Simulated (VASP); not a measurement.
Set up this calculation in VASP 6.6.1, as the native input.

```
Task                   : relaxation of cell and atoms
Functional             : PBE
Potentials or basis    : VASP PAW PBE potentials, release 64 (Si, S)
Cutoff                 : 500 eV
k mesh                 : 6 × 6 × 4
Occupations            : gaussian, width 0.1 eV
Spin                   : no spin polarisation
Dipole correction      : no
Further INCAR settings : ALGO = Normal; EDIFF = 1e-07; IBRION = 2; EDIFFG = -0.04; NSW = 90; ISIF = 3
```

The structure of SiS5 lies in POSCAR:

```
SiS5
1.0
    5.5655208218      0.0000000000      0.0000000000
   -2.7827604109      4.8198824170      0.0000000000
    0.0000000000      0.0000000000      3.9994229498
Si S
1 5
Direct
    0.0000000000      0.0000000000      0.0000000000
    0.3333333333      0.6666666667      0.0000000000
    0.6666666667      0.3333333333      0.0000000000
    0.5000000000      0.0000000000      0.5000000000
    0.5000000000      0.5000000000      0.5000000000
    0.0000000000      0.5000000000      0.5000000000
```

The cell was generated, and may not be a known phase.

One way to write it, as run:

INCAR

```
ALGO = Normal
EDIFF = 1E-7
EDIFFG = -0.04
ENCUT = 500
GGA = PE
GGA_COMPAT = False
IBRION = 2
ISIF = 3
ISMEAR = 0
LASPH = True
LCHARG = False
LREAL = False
LWAVE = False
NELM = 120
NELMIN = 4
NSW = 90
PREC = Accurate
SIGMA = 0.1
```

KPOINTS

```
k-points
0
Gamma
  6 6 4
```

Potentials or basis: VASP PAW PBE potentials, release 64 (Si, S).

Launch:

```console
$ cat potpaw_PBE.64/Si/POTCAR potpaw_PBE.64/S/POTCAR > POTCAR
$ mpirun -np 1 vasp_std > vasp.out
```

It gave:

* Relaxed volume: 21.62 Å³/atom
* Relaxed cell: a = 7.605 Å, b = 7.605 Å, c = 2.589 Å, α = 90.00°, β = 90.00°, γ = 120.00°
* Space group after relaxing (to 0.1 Å): P6/mmm (No. 191)
* Pressure after relaxing: 0.0 GPa
* Band gap on the k mesh: zero (bands 17 and 18 overlap by 2.16 eV)

Caveat: the k points lie up to 0.61 Å⁻¹ apart in the final cell, too coarse for converged energies and pressures of a metal; the volume moved by over 15 % at a fixed basis, so the end points are rough.

Run time: 14 min on 1 thread of Intel(R) Xeon(R) Processor (Emerald Rapids) (shared host), peak memory 0.24 GiB.
